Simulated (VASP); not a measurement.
Lu3HgH4: single point with PBE

Crystal: Lu3HgH4.

```
CELL_PARAMETERS angstrom
3.46617 2.00119 3.01397
-3.46617 2.00119 3.01397
0.00000 -4.00239 3.01397
ATOMIC_POSITIONS crystal
Lu 0.36473 0.84789 0.36473
Lu 0.36473 0.36473 0.84789
Lu 0.84789 0.36473 0.36473
Hg 0.94073 0.94073 0.94073
H 0.53893 0.15527 0.53893
H 0.53893 0.53893 0.15527
H 0.15527 0.53893 0.53893
H 0.61164 0.61164 0.61164
```

The cell was generated, and may not be a known phase.

```
Program             : VASP 6.6.1
Task                : single point
Functional          : PBE
Potentials or basis : VASP PAW PBE potentials, release 64 (Lu, Hg, H)
Cutoff              : 600 eV
k mesh              : 3 × 3 × 3
Occupations         : gaussian, width 0.2 eV
Spin                : no spin polarisation
```

| Property | Result |
| --- | --- |
| Pressure | 0.5 GPa |
| Largest force | 0.062 eV/Å |
| Band gap on the k mesh | zero (an odd number of electrons rules out a gap without spin polarisation) |

Forces on the atoms (eV/Å):
```
Lu  -0.025  0.014 -0.054
Lu   0.000 -0.029 -0.054
Lu   0.025  0.014 -0.054
Hg   0.000  0.000 -0.026
H   -0.007  0.004  0.042
H    0.000 -0.008  0.042
H    0.007  0.004  0.042
H    0.000  0.000  0.062
```

Stress tensor (GPa, compression positive):
```
0.60 0.00 0.00
0.00 0.60 0.00
0.00 0.00 0.37
```

Levels at points of the mesh, in eV from the Fermi level:
| k point | band 42 | band 43 | band 44 | band 45 | band 46 | band 47 | band 48 | band 49 | band 50 | band 51 |
| --- | --- | --- | --- | --- | --- | --- | --- | --- | --- | --- |
| (0.00, 0.00, 0.00) | -3.85 | -3.58 | -0.68 | -0.68 | -0.54 | 0.80 | 0.80 | 2.40 | 3.60 | 3.60 |

It took 74 s on 1 thread of Intel Xeon 8481C, with other jobs on the host, peak memory 0.27 GiB.

Caveat: the k points lie up to 0.42 Å⁻¹ apart, too coarse for converged energies and pressures of a metal; spin-orbit coupling is left out, which moves the levels of the heavy elements; an odd number of electrons without spin polarisation forces a metal; a magnetic or distorted state may lie lower.
